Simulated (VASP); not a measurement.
A run of VASP 6.6.1:

INCAR

```
PREC = Accurate
ENCUT = 800
EDIFF = 1E-6
ISMEAR = 1
SIGMA = 0.005
LREAL = F
LASPH = T
NELM = 120
ALGO = Normal
ISIF = 2
LWAVE = F
LCHARG = T
GGA = RP
IVDW = 12
LELF = T
LVHAR = T
NBANDS = 20
GGA_COMPAT = F
```

Contents of KPOINTS:

```
regular mesh
0
Gamma
  8 8 8
```

Contents of POSCAR:

```
CdF2
1.0
    0.0000000000      2.6940000000      2.6940000000
    2.6940000000      0.0000000000      2.6940000000
    2.6940000000      2.6940000000      0.0000000000
Cd F
1 2
Direct
    0.0000000000      0.0000000000      0.0000000000
    0.2500000000      0.2500000000      0.2500000000
    0.7500000000      0.7500000000      0.7500000000
```

Potentials or basis: VASP PAW PBE potentials, release 64 (Cd, F).

Command:

```bash
$ cat potpaw_PBE.64/Cd/POTCAR potpaw_PBE.64/F/POTCAR > POTCAR
$ mpirun -np 1 vasp_std > vasp.out
```

Hardware: 1 thread of AMD EPYC 7571, on a shared host.

Estimate the wall time of this run.

It took 84 s on 1 thread of AMD EPYC 7571 (shared host), peak memory 0.19 GiB. Counts: scf iterations 14, k points 29.
